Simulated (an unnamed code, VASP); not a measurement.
# FeCo3: VASP beside the unnamed code

File INCAR:

```
SYSTEM = FeCo3
PREC = Accurate
ENCUT = 520
EDIFF = 1E-7
ISMEAR = 0
SIGMA = 0.1
LREAL = .FALSE.
LASPH = .TRUE.
NELM = 150
ALGO = Normal
ISIF = 2
LWAVE = .FALSE.
LCHARG = .TRUE.
ISPIN = 2
MAGMOM = 4 3 3 3
LORBIT = 11
LMAXMIX = 4
GGA = PE
LELF = .TRUE.
LVHAR = .TRUE.
NBANDS = 30
```

Contents of KPOINTS:

```
regular mesh
0
G
  6 6 2
  0 0 0
```

Contents of POSCAR:

```
FeCo3
1.0
    2.4750443200      0.0000000000      0.0000000000
   -1.2375221600      2.1434512600      0.0000000000
    0.0000000000      0.0000000000      8.0521923300
Fe Co
1 3
Direct
    0.6666666700      0.3333333300      0.0000000000
    0.3333333300      0.6666666700      0.7500000000
    0.3333333300      0.6666666700      0.2500000000
    0.6666666700      0.3333333300      0.5000000000
```

Input for the unnamed code:

```yaml
crystal:
  lattice:
    - [2.47504432, 0.0, 0.0]
    - [-1.23752216, 2.14345126, 0.0]
    - [0.0, 0.0, 8.05219233]
  atoms:
    - { symbol: Fe, position: [0.66666667, 0.33333333, 0.0], spin: 4.0 }
    - { symbol: Co, position: [0.33333333, 0.66666667, 0.75], spin: 3.0 }
    - { symbol: Co, position: [0.33333333, 0.66666667, 0.25], spin: 3.0 }
    - { symbol: Co, position: [0.66666667, 0.33333333, 0.5], spin: 3.0 }
basis:
  ecutwfc: 420
kpoints:
  mp_grid: { grid: [6, 6, 2] }
hamiltonian:
  xc: pbe
scf:
  occupations: { method: gaussian, width: 0.1 }
  lower_state_search: "off"
output:
  forces: true
  stress: true
  eigenvalues: true
  populations: true
magnetization:
  spin_polarized: true
```

Alike in both runs: task single point; functional PBE; k mesh 6 × 6 × 2; occupations gaussian, width 0.1 eV; collinear spin.

```csv
,VASP,unnamed code
version,VASP 6.6.1,unnamed code
potentials or method,"VASP PAW PBE potentials, release 64 (Fe, Co), cutoff 520 eV","scalar-relativistic, plane waves, PAW"
valence electrons in the cell,35,67
```

```tsv
	VASP	unnamed code	unnamed code less VASP
gap on the k mesh at the Fermi level (eV)	none	none	-
pressure (GPa)	6.3	6.9	+0.62
traceless stress, the component that is largest in VASP (GPa)	1.92	2.20	+0.282
rms of the force components (eV/Å)	0.200	0.197	-0.0025
net moment per atom (μB)	1.73	1.73	+0.001
size of the moment on the site where the two differ most (μB)	1.57	1.63	+0.065
```

Site moments also hang on the region over which each program counts them. Atom by atom the forces differ by 0.003 eV/Å (rms over components). A gap of «none» marks a metal or a gap that the smearing closes. The functional is the same, so the differences come from potentials, cutoffs and numerics. VASP's potentials hold 35 valence electrons a cell and the unnamed code's 67, so a difference there can come from the potentials and not from the codes.

The k mesh is coarse, so the values compare programs but aren't converged.

How long it took:

- unnamed code: 1.5 s of wall time on 4 threads of an Intel Xeon 6975P-C (Granite Rapids), started by `dft run input.yaml --threads 4 --pin off --max-ram 8192MiB --backend cpu --events-out ev --progress --plain --runs-dir out`.

Each time is that of a single run on a host shared with other jobs, which can slow it. A time includes anything else that the run computed. The unnamed code was a development build. These times show the scale of the cost.
